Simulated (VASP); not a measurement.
Runs of VASP 6.6.1 on Lu. The structure is that of space group Pm-3m (No. 221), or close to it. The cells are those of the table. This isn't the form of Lu at room conditions, which is hcp.

```csv
task,cell,k mesh,cutoff (eV),gap on the mesh (eV),pressure (GPa)
single point,"a = 3.216 Å, 1 atom",11 × 11 × 11,520,none,-1.0
single point,"a = 3.297 Å, 1 atom",11 × 11 × 11,520,none,-2.8
single point,"a = 3.042 Å, 1 atom",11 × 11 × 11,520,none,(a)
single point,"a = 3.175 Å, 1 atom",16 × 16 × 16,520,none,0.1
single point,"a = 3.088 Å, 1 atom",11 × 11 × 11,520,none,3.2
relaxation of cell and atoms,"relaxed from a = 3.170 Å, 1 atom",10 × 10 × 10,600,none,0.0
single point,"a = 3.175 Å, 1 atom",10 × 10 × 10,520,none,0.0
single point,"a = 3.257 Å, 1 atom",11 × 11 × 11,520,none,-1.8
single point,"a = 3.132 Å, 1 atom",11 × 11 × 11,520,none,(b)
single point,"a = 3.175 Å, 1 atom",11 × 11 × 11,520,none,0.1
```

Alike in all rows: level r2SCAN; potentials or basis VASP PAW PBE potentials, release 64 (Lu); no spin polarisation; smearing fermi-dirac 0.1 eV.

**Question.** Fill in the values left out.

**Answer.** (a) 4.8; (b) 1.6.

Caveats: the PAW data sets were made with another functional, which shifts forces and pressure a little; spin-orbit coupling is left out, which moves the levels of the heavy elements; the cell stands under pressure (at least some runs).

A k mesh can miss the band edges, and the runs leave out spin-orbit coupling on Lu.

A gap of «none» marks levels without a gap at the run's occupations.

Wall time of the runs: r2SCAN single point (9 runs), 2.3 to 5.5 min each; r2SCAN cell relaxation, 16 min. They ran on one MPI rank of Intel Xeon 8259CL. Launch command: `mpirun -np 1 vasp_std > vasp.out`. Each time covers all that its run computed. The hosts were shared, so the times are rough.
